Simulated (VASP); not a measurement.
Input of a VASP 6.6.1 run:

Contents of INCAR:

```
ALGO = Normal ; EDIFF = 1E-6
ENCUT = 600 ; GGA = PE
GGA_COMPAT = F ; ISIF = 2
ISMEAR = 1 ; LASPH = T
LCHARG = F ; LREAL = F
LWAVE = F ; NBANDS = 10
NELM = 120 ; PREC = Accurate
SIGMA = 0.2
```

KPOINTS

```
k-points
0
Gamma
  16 16 16
```

Contents of POSCAR:

```
Fe
1.0
   -1.3807996972      1.3807996972      1.3807996972
    1.3807996972     -1.3807996972      1.3807996972
    1.3807996972      1.3807996972     -1.3807996972
Fe
1
Direct
    0.0000000000      0.0000000000      0.0000000000
```

Potentials or basis: VASP PAW PBE potentials, release 64 (Fe).

The run is started by

```bash
$ cat potpaw_PBE.64/Fe/POTCAR > POTCAR
$ mpirun -np 1 vasp_std > vasp.out
```

Task: What does it give for the pressure?

Result: -1.7 GPa.

Task: Predict the band gap on the k mesh.

Result: Zero (bands 4 and 5 overlap by 2.03 eV).

Caveat: the run has no spin polarisation. Spin polarisation is off, so any magnetic state and its effect on volume and gap are missing.

Timing: the PBE single point behind this needed 13 s of wall time on one MPI rank of Intel Xeon Platinum 8375C (Ice Lake). The host was shared with other jobs.
